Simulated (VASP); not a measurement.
A run of VASP 6.6.1:

The input INCAR:

```
  PREC = Accurate
  ENCUT = 600
  EDIFF = 1E-7
  ISMEAR = -1
  SIGMA = 0.1
  LREAL = False
  LASPH = True
  NELM = 120
  ALGO = Normal
  ISIF = 3
  LWAVE = False
  LCHARG = False
  GGA = CA
  IBRION = 2
  NSW = 100
  EDIFFG = -0.002
  GGA_COMPAT = False
  NELMIN = 4
```

Contents of KPOINTS:

```
regular mesh
0
Gamma
  14 14 14
```

Contents of POSCAR:

```
TiN
1.0
    0.0000000000      2.1190000000      2.1190000000
    2.1190000000      0.0000000000      2.1190000000
    2.1190000000      2.1190000000      0.0000000000
Ti N
1 1
Direct
    0.0000000000      0.0000000000      0.0000000000
    0.5000000000      0.5000000000      0.5000000000
```

Potentials or basis: VASP PAW LDA potentials, release 64 (Ti_sv, N).

Run with:

```sh
$ cat potpaw_LDA.64/Ti_sv/POTCAR potpaw_LDA.64/N/POTCAR > POTCAR
$ mpirun -np 1 vasp_std > vasp.out
```

Hardware: 1 thread of Intel Xeon 8481C (shared host).

How long does it take, and how much memory?

Run time: 41 s on 1 thread of Intel Xeon 8481C (shared host), peak memory 0.16 GiB. Counts: scf iterations 46, k points 104, ion steps 4.
